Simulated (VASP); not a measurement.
A run of VASP 6.6.1 is set up as follows.

The input INCAR:

```
PREC     = Accurate       # precision mode
ENCUT    = 600            # plane-wave cutoff, eV
EDIFF    = 1E-6           # SCF threshold, eV
ISMEAR   = 0              # smearing method
SIGMA    = 0.15           # smearing width, eV
LREAL    = False          # projectors in reciprocal space
LASPH    = True           # aspherical terms in the spheres
NELM     = 120            # most SCF steps
ALGO     = Normal         # electronic algorithm
ISIF     = 2              # what is computed and relaxed
LWAVE    = False          # write WAVECAR
LCHARG   = True           # write CHGCAR
GGA      = PE             # functional
LELF     = True           # ELF
LVHAR    = True         
NBANDS   = 31             # bands
GGA_COMPAT= False
```

File KPOINTS:

```
Automatic mesh
0
Gamma
  3 3 3
```

POSCAR

```
Be3ZnSe4
1.0
    3.7650510649      2.1737532458      3.0675417788
   -3.7650510649      2.1737532458      3.0675417788
    0.0000000000     -4.3475064917      3.0675417788
Be Zn Se
3 1 4
Direct
    0.9823912084      0.4820668459      0.9823912084
    0.9823912084      0.9823912084      0.4820668459
    0.4820668459      0.9823912084      0.9823912084
    0.4831360649      0.4831360649      0.4831360649
    0.7452651010      0.2190760348      0.7452651010
    0.7452651010      0.7452651010      0.2190760348
    0.2190760348      0.7452651010      0.7452651010
    0.2197381456      0.2197381456      0.2197381456
```

Potentials or basis: VASP PAW PBE potentials, release 64 (Be, Zn, Se).

The run is started by

```console
$ cat potpaw_PBE.64/Be/POTCAR potpaw_PBE.64/Zn/POTCAR potpaw_PBE.64/Se/POTCAR > POTCAR
$ mpirun -np 1 vasp_std > vasp.out
```

**Question.** Estimate the band gap on the k mesh.

**Answer.** 2.73 eV.

**Question.** Estimate the largest force.

**Answer.** 0.013 eV/Å.

Forces in eV/Å, atoms in the order of the input:
```
Be   0.002 -0.001  0.006
Be   0.000  0.002  0.006
Be  -0.002 -0.001  0.006
Zn   0.000  0.000 -0.013
Se  -0.006  0.003 -0.002
Se   0.000 -0.007 -0.002
Se   0.006  0.003 -0.002
Se   0.000  0.000  0.000
```

A k mesh can miss the band edges.

The PBE single point behind this (8 atoms in its input) took 43 s of wall time on one MPI rank of Intel Xeon 8259CL. The host was shared, so the time is rough.
